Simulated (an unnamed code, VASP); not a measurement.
# La: VASP beside the unnamed code

Contents of INCAR:

```
SYSTEM = La
ALGO     = All            ! electronic algorithm
EDIFF    = 1E-6           ! SCF threshold, eV
ENCUT    = 500            ! plane-wave cutoff, eV
GGA      = PS             ! functional
GGA_COMPAT= .False.      
ISEARCH  = 1            
ISIF     = 2              ! what is computed and relaxed
ISMEAR   = -1             ! smearing method
KPAR     = 4            
LASPH    = .True.         ! aspherical terms in the spheres
LCHARG   = .True.         ! write CHGCAR
LMAXMIX  = 6              ! l up to which the mixer works
LREAL    = .False.        ! projectors in reciprocal space
LVHAR    = .True.       
LWAVE    = .False.        ! write WAVECAR
NBANDS   = 18             ! bands
NELM     = 300            ! most SCF steps
PREC     = Accurate       ! precision mode
SIGMA    = 0.05           ! smearing width, eV
```

KPOINTS

```
k-points
0
Gamma
  8 8 5
  0 0 0
```

Contents of POSCAR:

```
La
1.0
    3.7500000000      0.0000000000      0.0000000000
   -1.8750000000      3.2475952642      0.0000000000
    0.0000000000      0.0000000000      6.0700000000
La
2
Direct
    0.6607810000      0.3122920000      0.7432630000
    0.3326420000      0.6590090000      0.2516110000
```

The input input.yaml:

```yaml
crystal:
  lattice:
    - [3.75, 0.0, 0.0]
    - [-1.875, 3.2475952642, 0.0]
    - [0.0, 0.0, 6.07]
  atoms:
    - { symbol: La, position: [0.660781, 0.312292, 0.743263] }
    - { symbol: La, position: [0.332642, 0.659009, 0.251611] }
kpoints:
  mp_grid: { grid: [8, 8, 5] }
scf:
  occupations: { method: fermi_dirac, width: 0.05 }
hamiltonian:
  xc: pbesol
  pseudopotentials: { kind: all_electron, lapw: { basis_error: 0.001 } }
output:
  forces: true
  stress: true
  eigenvalues: true
  populations: true
```

Change from the starting cell: atoms moved at random, drawn with an rms of 0.05 Å.

Alike in both runs: task single point; functional PBEsol; k mesh 8 × 8 × 5; occupations fermi-dirac, width 0.05 eV; no spin polarisation.

|  | VASP | unnamed code |
| --- | --- | --- |
| version | VASP 6.6.1 | unnamed code |
| potentials or method | VASP PAW PBE potentials, release 64 (La), cutoff 500 eV | all-electron LAPW, scalar-relativistic |

The unnamed code gave:

```
gap on the k mesh at the Fermi level (eV)                     : none
pressure (GPa)                                                : -1.4
traceless stress, the component that is largest in VASP (GPa) : -0.18
rms of the force components (eV/Å)                            : 0.037
```

Task: Which values does VASP return?

Result: gap on the k mesh at the Fermi level (eV): none; pressure (GPa): -1.4; traceless stress, the component that is largest in VASP (GPa): -0.17; rms of the force components (eV/Å): 0.037.

VASP's potentials were made for PBE, not for PBEsol. Atom by atom the forces differ by 0.000 eV/Å (rms over components). A gap of «none» marks a metal or a gap that the smearing closes. The unnamed code ran all-electron here, and VASP with PAW potentials.

Neither program's run includes spin-orbit coupling.

Time and hardware:

|  | VASP | unnamed code |
| --- | --- | --- |
| wall time | not given | 19 s |
| run on | 4 cores (one MPI rank each) | 2 threads |
| processor | Intel Xeon 6975P-C (Granite Rapids) | AMD EPYC 7R43 (Zen 3) |
| launch command | `mpirun -np 4 vasp_std > vasp.out` | `dft run input.yaml --threads 2 --pin off --max-ram 6144MiB --backend cpu --events-out ev --progress --plain --runs-dir out` |

Each time is that of a single run on a host shared with other jobs, which can slow it. A time includes anything else that the run computed. The unnamed code was a development build. These times show the scale of the cost.
